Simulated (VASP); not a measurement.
# FeCu (Cmmm) in VASP: single point with PBE

Aim: the single point of FeCu with PBE.

All numbers are computed with VASP 6.6.1; they aren't measurements. Logs are shortened: lines on timing, memory, paths and dates and some standing lists are left out, and cuts for length are marked.

## Step 1: The cell of the first run

Symmetry: Cmmm, No. 65, orthorhombic system. The conventional cell has a = 2.777 Å, b = 3.839 Å, c = 3.995 Å, α = 90.00°, β = 90.00°, γ = 90.00°. Within 3.1 Å of Fe (site symmetry mmm) lie 6 Fe at 2.37 to 2.78 Å and 8 Cu at 2.43 to 2.77 Å. Within 3.1 Å of Cu (site symmetry mmm) lie 6 Cu at 2.37 to 2.78 Å and 8 Fe at 2.43 to 2.77 Å.

## Step 2: Single point, PBE, collinear spin, ferromagnetic start (10.65 Å³/atom)

Input file INCAR:

```
SYSTEM = FeCu
ALGO = Normal
EDIFF = 1E-6
ENCUT = 600
GGA = PE
GGA_COMPAT = .False.
ISIF = 2
ISMEAR = -1
ISPIN = 2
LASPH = .True.
LCHARG = .False.
LMAXMIX = 4
LORBIT = 11
LREAL = .False.
LWAVE = .False.
MAGMOM = 0.75 0
NBANDS = 20
NELM = 200
PREC = Accurate
SIGMA = 0.03
```

Input file KPOINTS:

```
k-points
0
Gamma
  12 12 7
  0 0 0
```

Input file POSCAR:

```
FeCu
1.0
    1.3886363482     -1.9193291743      0.0000000000
    1.3886363482      1.9193291743      0.0000000000
    0.0000000000      0.0000000000      3.9953254146
Fe Cu
1 1
Direct
    0.0000000000      0.0000000000      0.0000000000
    0.5000000000      0.5000000000      0.5000000000
```

Potentials or basis: VASP PAW PBE potentials, release 64 (Fe, Cu).

Started as:

```bash
> cat potpaw_PBE.64/Fe/POTCAR potpaw_PBE.64/Cu/POTCAR > POTCAR
> mpirun -np 1 vasp_std > vasp.out
```

OUTCAR:

```text
SYSTEM = FeCu
   EDIFF = 1E-6
   ENCUT = 600
   GGA = PE
   ISIF = 2
   ISMEAR = -1
   ISPIN = 2
   LASPH = .True.
   LORBIT = 11
   LREAL = .False.
   NELM = 200
   PREC = Accurate

 ion  position               nearest neighbor table
   1  0.000  0.000  0.000-   2 2.43   2 2.43   2 2.43   2 2.43   2 2.77   2 2.77   2 2.77   2 2.77

   2  0.500  0.500  0.500-   1 2.43   1 2.43   1 2.43   1 2.43   1 2.77   1 2.77   1 2.77   1 2.77

  LATTYP: Found a base centered orthorhombic cell.
 ALAT       =     2.7772726964
 B/A-ratio  =     1.3821683242
 C/A-ratio  =     1.4385787250

  Lattice vectors:

 A1 = (   1.3886363482,  -1.9193291743,   0.0000000000)
 A2 = (   1.3886363482,   1.9193291743,   0.0000000000)
 A3 = (   0.0000000000,   0.0000000000,   3.9953254146)

Analysis of symmetry for initial positions (statically):
=====================================================================
 Subroutine PRICEL returns:
 Original cell was already a primitive cell.

 Routine SETGRP: Setting up the symmetry group for a
 base centered orthorhombic supercell.

 Subroutine GETGRP returns: Found  8 space group operations
 (whereof  8 operations were pure point group operations)
 out of a pool of  8 trial point group operations.

The static configuration has the point symmetry D_2h.

Analysis of symmetry for dynamics (positions and initial velocities):
=====================================================================
 Subroutine PRICEL returns:
 Original cell was already a primitive cell.

 Routine SETGRP: Setting up the symmetry group for a
 base centered orthorhombic supercell.

 Subroutine GETGRP returns: Found  8 space group operations
 (whereof  8 operations were pure point group operations)
 out of a pool of  8 trial point group operations.

The dynamic configuration has the point symmetry D_2h.

Analysis of structural, dynamic, and magnetic symmetry:
=====================================================================
 Subroutine PRICEL returns:
 Original cell was already a primitive cell.

 Routine SETGRP: Setting up the symmetry group for a
 base centered orthorhombic supercell.

 Subroutine GETGRP returns: Found  8 space group operations
 (whereof  8 operations were pure point group operations)
 out of a pool of  8 trial point group operations.

The overall configuration has the point symmetry D_2h.

 Subroutine INISYM returns: Found  8 space group operations
 (whereof  8 operations are pure point group operations),
 and found     1 'primitive' translations

----------------------------------------------------------------------------------------

                                     Primitive cell

  volume of cell :      21.2971

  direct lattice vectors                    reciprocal lattice vectors
     1.388636348 -1.919329174  0.000000000     0.360065470 -0.260507685  0.000000000
     1.388636348  1.919329174  0.000000000     0.360065470  0.260507685  0.000000000
     0.000000000  0.000000000  3.995325415     0.000000000  0.000000000  0.250292503

  length of vectors
     2.368994594  2.368994594  3.995325415     0.444422543  0.444422543  0.250292503

  position of ions in fractional coordinates (direct lattice)
     0.000000000  0.000000000  0.000000000
     0.500000000  0.500000000  0.500000000

  ion indices of the primitive-cell ions
   primitive index   ion index
                 1           1
                 2           2

----------------------------------------------------------------------------------------

 KPOINTS: k-points

Automatic generation of k-mesh.
 Grid dimensions read from file:
 generate k-points for:   12   12    7

 Generating k-lattice:

  Cartesian coordinates                     Fractional coordinates (reciprocal lattice)
     0.030005456 -0.021708974  0.000000000     0.083333333  0.000000000  0.000000000
     0.030005456  0.021708974  0.000000000     0.000000000  0.083333333  0.000000000
     0.000000000  0.000000000  0.035756072     0.000000000  0.000000000  0.142857143

  Length of vectors
     0.037035212  0.037035212  0.035756072

  Shift w.r.t. Gamma in fractional coordinates (k-lattice)
     0.000000000  0.000000000  0.000000000

 Subroutine IBZKPT returns following result:
 ===========================================

 Found    172 irreducible k-points:

 Following reciprocal coordinates:
            Coordinates               Weight
  0.000000  0.000000  0.000000      1.000000
  0.083333 -0.000000  0.000000      4.000000
  0.166667 -0.000000  0.000000      4.000000
  0.250000 -0.000000  0.000000      4.000000
  0.333333 -0.000000  0.000000      4.000000
  0.416667  0.000000  0.000000      4.000000
[... 16 lines left out ...]
  0.500000  0.166667  0.000000      4.000000
 -0.416667  0.166667  0.000000      4.000000
 [... further k-points ...]
   k-points           NKPTS =    172   k-points in BZ     NKDIM =    172   number of bands    NBANDS=     20
   number of dos      NEDOS =    301   number of ions     NIONS =      2
   total plane-waves  NPLWV =  12800
   dimension x,y,z NGX =    20 NGY =   20 NGZ =   32
   dimension x,y,z NGXF=    40 NGYF=   40 NGZF=   64
   ions per type =               1   1
   NGX,Y,Z   is equivalent  to a cutoff of  14.04, 14.04, 13.32 a.u.
   NGXF,Y,Z  is equivalent  to a cutoff of  28.07, 28.07, 26.63 a.u.
 SYSTEM =  FeCu
   PREC   = accura    normal or accurate (medium, high low for compatibility)
   ISTART =      0    job   : 0-new  1-cont  2-samecut
   ICHARG =      2    charge: 1-file 2-atom 10-const
   ISPIN  =      2    spin polarized calculation?
   LNONCOLLINEAR =      F non collinear calculations
   LSORBIT =      F    spin-orbit coupling
   LASPH  =      T    aspherical Exc in radial PAW
   ENCUT  =  600.0 eV  44.10 Ry    6.64 a.u.   4.73  4.73  7.98*2*pi/ulx,y,z
   NELM   =    200;   NELMIN=  2; NELMDL= -5     # of ELM steps
   EDIFF  = 0.1E-05   stopping-criterion for ELM
   LREAL  =      F    real-space projection
   EDIFFG = 0.1E-04   stopping-criterion for IOM
   NSW    =      0    number of steps for IOM
   IBRION =     -1    ionic relax: 0-MD 1-quasi-New 2-CG
   NFREE  =      0    steps in history (QN), initial steepest desc. (CG)
   ISIF   =      2    stress and relaxation
   ISYM   =      2    0-nonsym 1-usesym 2-fastsym
   POTIM  = 0.5000    time-step for ionic-motion
   TEBEG  =    0.0;   TEEND  =   0.0 temperature during run
   PSTRESS=    0.0 pullay stress
   NELECT =      19.0000    total number of electrons
   NUPDOWN=      -1.0000    fix difference up-down
   EMIN   =  10.00;   EMAX   =-10.00  energy-range for DOS
   EFERMI =   0.00;   METHOD = LEGACY
   ISMEAR =    -1;   SIGMA  =   0.03  broadening in eV -4-tet -1-fermi 0-gaus
   EFERMI_NEDOS =   21; number of points for ismear=-14 and -15
   IALGO  =     38    algorithm
   IMIX   =      4    mixing-type and parameters
     AMIX     =   0.40;   BMIX     =  1.00
     AMIX_MAG =   1.60;   BMIX_MAG =  1.00
  volume/ion in A,a.u.               =      10.65        71.86
  Fermi-wavevector in a.u.,A,eV,Ry     =   1.575987  2.978184 33.793269  2.483735
  Thomas-Fermi vector in A             =   2.676888
   LORBIT       =     11    0 simple, 1 ext, 2 COOP (PROOUT), +10 PAW based schemes
   GGA     = PE    functional components
   LHFCALC =     F    Hartree Fock is set to
   AEXX    =    0.0000 exact exchange contribution
   IVDW    =     0    specifies the selected vdW correction
   LEPSILON=     F    determine dielectric tensor
   LRPA    =     F    only Hartree local field effects (RPA)
 spin polarized calculation
  energy-cutoff  :      600.00
  volume of cell :       21.30
 maximum number of plane-waves:       727
   NGX =  9   NGY =  9   NGZ = 15

 number of electron      18.9999996 magnetization       2.2744147

 Free energy of the ion-electron system (eV)
  ---------------------------------------------------
  ext. energy  EPLUGINS =         0.00000000
  ---------------------------------------------------
  free energy    TOTEN  =       -11.46899544 eV

  energy without entropy =      -11.46308858  energy(sigma->0) =      -11.46604201

 E-fermi :   7.8297     XC(G=0): -13.4134

 val. band max:        7.8277166607   @ k =   0.1667  -0.0000   0.2857
 cond. band min:       7.8299455915   @ k =  -0.4167   0.0833   0.4286
 fundamental gap:      0.0022289308
 Fermi energy:         7.8296687385

 spin component 1

 k-point     1 :       0.0000    0.0000    0.0000
  band No.  band energies     occupation
      1      -1.8202      1.00000
      2       2.2072      1.00000
      3       3.5058      1.00000
      4       4.5893      1.00000
      5       4.6149      1.00000
      6       4.8542      1.00000
[... 12 lines left out ...]
     19      34.1657      0.00000
     20      35.2643      0.00000

 k-point     2 :       0.0833   -0.0000    0.0000
  band No.  band energies     occupation
      1      -1.5972      1.00000
      2       2.3444      1.00000
      3       3.5355      1.00000
      4       4.5487      1.00000
      5       4.6383      1.00000
      6       4.9157      1.00000
[... 12 lines left out ...]
     19      33.3356      0.00000
     20      36.9806      0.00000

 k-point     3 :       0.1667   -0.0000    0.0000
  band No.  band energies     occupation
      1      -0.9477      1.00000
      2       2.7065      1.00000
      3       3.6047      1.00000
      4       4.3697      1.00000
      5       4.6090      1.00000
      6       4.9530      1.00000
[... 12 lines left out ...]
     19      34.0581      0.00000
     20      35.2371      0.00000

 k-point     4 :       0.2500   -0.0000    0.0000
  band No.  band energies     occupation
      1       0.0620      1.00000
      2       3.1247      1.00000
      3       3.7100      1.00000
      4       4.0125      1.00000
      5       4.4983      1.00000
      6       4.6018      1.00000
[... 429 lines left out ...]
 k-point    23 :       0.5000    0.1667    0.0000
  band No.  band energies     occupation
      1       3.2413      1.00000
      2       3.3239      1.00000
      3       3.3556      1.00000
      4       3.6623      1.00000
      5       3.7000      1.00000
      6       4.6910      1.00000
[... 12 lines left out ...]
     19      30.7474      0.00000
     20      35.9270      0.00000

 k-point    24 :      -0.4167    0.1667    0.0000
  band No.  band energies     occupation
      1       2.2996      1.00000
      2       3.2935      1.00000
      3       3.4748      1.00000
      4       3.7445      1.00000
      5       3.8059      1.00000
      6       4.6417      1.00000
[... 12 lines left out ...]
     19      30.9712      0.00000
     20      34.0161      0.00000

 [... further k-points ...]

 spin component 2

 k-point     1 :       0.0000    0.0000    0.0000
  band No.  band energies     occupation
      1      -1.7577      1.00000
      2       2.5989      1.00000
      3       3.6651      1.00000
      4       4.9962      1.00000
      5       5.1922      1.00000
      6       5.5531      1.00000
[... 12 lines left out ...]
     19      34.0468      0.00000
     20      35.4787      0.00000

 k-point     2 :       0.0833   -0.0000    0.0000
  band No.  band energies     occupation
      1      -1.5338      1.00000
      2       2.7271      1.00000
      3       3.6944      1.00000
      4       4.8994      1.00000
      5       5.1985      1.00000
      6       5.4448      1.00000
[... 12 lines left out ...]
     19      33.3703      0.00000
     20      37.1446      0.00000

 k-point     3 :       0.1667   -0.0000    0.0000
  band No.  band energies     occupation
      1      -0.8799      1.00000
      2       3.0565      1.00000
      3       3.7725      1.00000
      4       4.5673      1.00000
      5       5.2268      1.00000
      6       5.3378      1.00000
[... 12 lines left out ...]
     19      34.1388      0.00000
     20      35.5925      0.00000

 k-point     4 :       0.2500   -0.0000    0.0000
  band No.  band energies     occupation
      1       0.1423      1.00000
      2       3.3874      1.00000
      3       3.9439      1.00000
      4       4.1541      1.00000
      5       5.3077      1.00000
      6       5.3172      1.00000
[... 429 lines left out ...]
 k-point    23 :       0.5000    0.1667    0.0000
  band No.  band energies     occupation
      1       3.3403      1.00000
      2       3.5714      1.00000
      3       3.6678      1.00000
      4       4.1148      1.00000
      5       4.5190      1.00000
      6       5.7971      1.00000
[... 12 lines left out ...]
     19      30.9959      0.00000
     20      36.1823      0.00000

 k-point    24 :      -0.4167    0.1667    0.0000
  band No.  band energies     occupation
      1       2.4579      1.00000
      2       3.6067      1.00000
      3       3.7102      1.00000
      4       4.0329      1.00000
      5       4.5664      1.00000
      6       5.7310      1.00000
[... 12 lines left out ...]
     19      31.1555      0.00000
     20      34.3456      0.00000

 [... further k-points ...]
[... 5 lines left out ...]
  --------------------------------------------------------------------------------------
  -------------------------------------------------------------------------------------
  Total        2.8705035      2.7306609      2.8899366      0.0000000      0.0000000      0.0000000
  in kB      215.9476647    205.4273227    217.4096131      0.0000000      0.0000000      0.0000000
  external PRESSURE =     212.9282002 kB  Pullay stress =       0.0000000 kB

 VOLUME and BASIS-vectors are now :
 -----------------------------------------------------------------------------
  energy-cutoff  :      600.00
  volume of cell :       21.30
      direct lattice vectors                 reciprocal lattice vectors
     1.388636348 -1.919329174  0.000000000     0.360065470 -0.260507685  0.000000000
     1.388636348  1.919329174  0.000000000     0.360065470  0.260507685  0.000000000
     0.000000000  0.000000000  3.995325415     0.000000000  0.000000000  0.250292503

 POSITION                                       TOTAL-FORCE (eV/Angst)
 -----------------------------------------------------------------------------------
      0.00000      0.00000      0.00000        -0.000000     -0.000000      0.000000
      1.38864      0.00000      1.99766         0.000000      0.000000      0.000000
 -----------------------------------------------------------------------------------
    total drift:                                0.000000      0.000000      0.000000

  FREE ENERGIE OF THE ION-ELECTRON SYSTEM (eV)
  ---------------------------------------------------
  free  energy   TOTEN  =       -11.4689954409 eV

  energy  without entropy=      -11.4630885754  energy(sigma->0) =      -11.46604201

 total charge

# of ion       s       p       d       tot
------------------------------------------
    1        0.495   0.543   6.308   7.346
    2        0.506   0.526   9.152  10.184
--------------------------------------------------
tot          1.001   1.069  15.460  17.530

 magnetization (x)

# of ion       s       p       d       tot
------------------------------------------
    1        0.002  -0.015   2.233   2.220
    2       -0.015  -0.049   0.120   0.056
--------------------------------------------------
tot         -0.013  -0.064   2.352   2.275
```

Wall time 2.8 min (1 thread of AMD EPYC 7R43 (Zen 3), shared host); peak memory 0.22 GiB.

Results:

```
Free energy                                           : -11.4690 eV
Pressure                                              : 21.3 GPa
Net moment                                            : 2.27 μB per cell
Site moments                                          : Fe +2.22; Cu +0.06 μB
Valence electrons inside the program's atomic spheres : Fe 7.35; Cu 10.18
```

Stress tensor (GPa, compression positive):
```
21.59  0.00  0.00
 0.00 20.54  0.00
 0.00  0.00 21.74
```

Caveat: the cell stands under pressure.
